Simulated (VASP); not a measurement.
Na: relaxation of shape and atoms at fixed volume with PBE

Crystal: Na.

```
Na
1.0
     3.31925    0.00000    0.00000
    -1.65962    2.87455    0.00000
     0.00000    0.00000   10.55898
Na
4
Direct
  0.00000 0.00000 0.00000
  0.00000 0.00000 0.50000
  0.33333 0.66667 0.25000
  0.66667 0.33333 0.75000
```

This isn't the form of Na at room conditions, which is bcc.

```
Program                : VASP 6.6.1
Task                   : relaxation of shape and atoms at fixed volume
Functional             : PBE
Potentials or basis    : VASP PAW PBE potentials, release 64 (Na_pv)
Cutoff                 : 600 eV
k mesh                 : 8 × 8 × 5
Occupations            : fermi-dirac, width 0.1 eV
Spin                   : no spin polarisation
Dipole correction      : no
Further INCAR settings : ALGO = Normal; EDIFF = 1e-06; IBRION = 2; EDIFFG = -0.005; NSW = 50; ISIF = 4
```

- Energy gained by relaxing: 0.0 meV/atom
- Ionic steps: 3
- Pressure after relaxing: 6.1 GPa
- Band gap on the k mesh: zero (bands 14 and 15 overlap by 4.04 eV)

Final structure:
```yaml
crystal:
  lattice:
    - [3.31722, 0.00000, 0.00000]
    - [-1.65861, 2.87280, 0.00000]
    - [0.00000, 0.00000, 10.57189]
  atoms:
    - { symbol: Na, position: [0.00000, 0.00000, 0.00000] }
    - { symbol: Na, position: [0.00000, 0.00000, 0.50000] }
    - { symbol: Na, position: [0.33333, 0.66667, 0.25000] }
    - { symbol: Na, position: [0.66667, 0.33333, 0.75000] }
```

Levels at points of the mesh, in eV from the Fermi level:
| k point | band 12 | band 13 | band 14 | band 15 | band 16 | band 17 |
| --- | --- | --- | --- | --- | --- | --- |
| (0.00, 0.00, 0.00) | -24.70 | -4.17 | -2.78 | -2.78 | 0.80 | 1.57 |
| (0.50, 0.00, 0.00) | -24.72 | 0.24 | 0.40 | 1.27 | 1.49 | 1.86 |

It took 73 s on 1 thread of Intel(R) Xeon(R) Platinum 8488C (Sapphire Rapids) (shared host), peak memory 0.25 GiB.
